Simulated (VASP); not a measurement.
BeSn2S3: single point with PBE

Crystal: BeSn2S3.

```xyz
6
Lattice="5.2820 0.0000 0.0000 0.0000 5.2820 0.0000 0.0000 0.0000 8.1588" Properties=species:S:1:pos:R:3 pbc="T T T"
Be    2.6410    2.6410    4.0794
Sn    2.6410    0.0000    4.0794
Sn    0.0000    2.6410    4.0794
S     0.0000    0.0000    4.0794
S     0.0000    0.0000    0.9767
S     0.0000    0.0000    7.1821
```

The cell was generated, and may not be a known phase.

```json
{"Program": "VASP 6.6.1", "Task": "single point", "Functional": "PBE", "Potentials or basis": "VASP PAW PBE potentials, release 64 (Be, Sn_d, S)", "Cutoff": "600 eV", "k mesh": "3 × 3 × 2", "Occupations": "gaussian, width 0.15 eV", "Spin": "no spin polarisation", "Dipole correction": "no", "Further INCAR settings": "ALGO = Normal; EDIFF = 1e-06; NBANDS = 33"}
```

```
Pressure               : 0.0 GPa
Largest force          : 0.198 eV/Å
Band gap on the k mesh : zero (bands 24 and 25 overlap by 0.14 eV)
```

Forces in eV/Å, atoms in the order of the input:
```
Be   0.000  0.000  0.000
Sn   0.000  0.000  0.000
Sn   0.000  0.000  0.000
S    0.000  0.000  0.000
S    0.000  0.000 -0.198
S    0.000  0.000  0.198
```

Stress tensor (GPa, compression positive):
```
 0.09  0.00  0.00
 0.00  0.09  0.00
 0.00  0.00 -0.30
```

Levels at points of the mesh, in eV from the Fermi level:
```tsv
k point	band 21	band 22	band 23	band 24	band 25	band 26	band 27	band 28
(0.00, 0.00, 0.00)	-2.92	-0.58	-0.58	-0.05	-0.05	0.39	1.93	1.95
(0.00, 0.00, 0.50)	-1.78	-0.58	-0.58	0.09	0.09	0.38	1.90	1.93
```

Wall time 45 s on 1 thread of Intel Xeon 8481C, with other jobs on the host, peak memory 0.36 GiB.

Caveat: the k points lie up to 0.40 Å⁻¹ apart; semilocal functionals underestimate gaps, and a narrow one can read as zero; spin-orbit coupling is left out, which moves the levels of the heavy elements; this functional lacks dispersion, which binds layers or chains, so the pressure and a relaxed spacing across them are unreliable.
